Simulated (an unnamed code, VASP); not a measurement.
One calculation of Ta3H, two programs

INCAR

```
ALGO = Normal
DIPOL = 0.5 0.5 0.326
EDIFF = 1E-6
ENCUT = 520
IDIPOL = 3
ISIF = 2
ISMEAR = 0
LASPH = True
LCHARG = True
LDIPOL = True
LELF = True
LREAL = False
LVACPOTAV = True
LVHAR = True
LWAVE = False
NBANDS = 44
NELM = 60
PREC = Accurate
SIGMA = 0.1
```

The input KPOINTS:

```
k-points
0
Gamma
  6 6 1
```

File POSCAR:

```
Ta3H
1.0
    4.6002247492      0.0000000000      0.0000000000
   -2.3001123746      3.9839114959      0.0000000000
    0.0000000000      0.0000000000     22.4017722044
Ta H
6 2
Direct
    0.6666666667      0.3333333333      0.1785573018
    0.3333333333      0.6666666667      0.2204743848
    0.0000000000      0.0000000000      0.2623914678
    0.6666666667      0.3333333333      0.3016814391
    0.3333333333      0.6666666667      0.3385386112
    0.0000000000      0.0000000000      0.3750494438
    0.2626846112      0.6666666667      0.4665600609
    0.4039820555      0.6666666667      0.4665600609
```

Input for the unnamed code:

```yaml
crystal:
  lattice:
    - [4.6002247492, 0.0, 0.0]
    - [-2.3001123746, 3.9839114959, 0.0]
    - [0.0, 0.0, 22.4017722044]
  atoms:
    - { symbol: Ta, position: [0.6666666667, 0.3333333333, 0.1785573018] }
    - { symbol: Ta, position: [0.3333333333, 0.6666666667, 0.2204743848] }
    - { symbol: Ta, position: [0.0, 0.0, 0.2623914678] }
    - { symbol: Ta, position: [0.6666666667, 0.3333333333, 0.3016814391] }
    - { symbol: Ta, position: [0.3333333333, 0.6666666667, 0.3385386112] }
    - { symbol: Ta, position: [0.0, 0.0, 0.3750494438] }
    - { symbol: H, position: [0.2626846112, 0.6666666667, 0.4665600609] }
    - { symbol: H, position: [0.4039820555, 0.6666666667, 0.4665600609] }
basis:
  ecutwfc: 420
kpoints:
  mp_grid: { grid: [6, 6, 1] }
hamiltonian:
  xc: lda
  pseudopotentials: { kind: paw, paw: { folder: soft_1 } }
scf:
  occupations: { method: gaussian, width: 0.1 }
output:
  forces: true
  eigenvalues: true
efield:
  axis: 3
  dipole_correction: true
  ramp_width: 0.04
```

Alike in both runs: task single point; functional LDA; k mesh 6 × 6 × 1; occupations gaussian, width 0.1 eV; no spin polarisation.

|  | VASP | unnamed code |
| --- | --- | --- |
| version | VASP 6.6.1 | unnamed code |
| potentials or method | VASP PAW LDA potentials, release 64 (Ta_pv, H) | scalar-relativistic, plane waves, PAW |
| plane-wave cutoff (eV) | 520 | 420 |
| valence electrons in the cell | 68 | 80 |

The unnamed code gave:

```
gap on the k mesh at the Fermi level (eV)  : none
rms of the force components (eV/Å)         : 1.795
work function, face that differs most (eV) : 3.36
```

Task: Estimate VASP's values.

Result: gap on the k mesh at the Fermi level (eV): none; rms of the force components (eV/Å): 1.809; work function, face that differs most (eV): 3.36.

The unnamed code warns that its potentials were made for another functional, while VASP's fit it. LDA's correlation is that of Perdew and Zunger in VASP and of Perdew and Wang (1992) in the unnamed code. Atom by atom the forces differ by 0.030 eV/Å (rms over components). A gap of «none» marks a metal or a gap that the smearing closes. VASP's potentials hold 68 valence electrons a cell and the unnamed code's 80, so a difference there can come from the potentials and not from the codes. The unnamed code's warnings: vacuum below fermi.

Spin-orbit coupling is off throughout.

How long it took:

- unnamed code: 39 s of wall time on 1 thread of an Arm Neoverse V2, started by `dft run input.yaml --threads 1 --pin off --max-ram 3072MiB --backend cpu --events-out ev --progress --plain --runs-dir out`.

Each time is that of a single run on a shared host, so it is rough. A run may also have computed things that aren't shown. The unnamed code was a development build. These times show the scale of the cost.
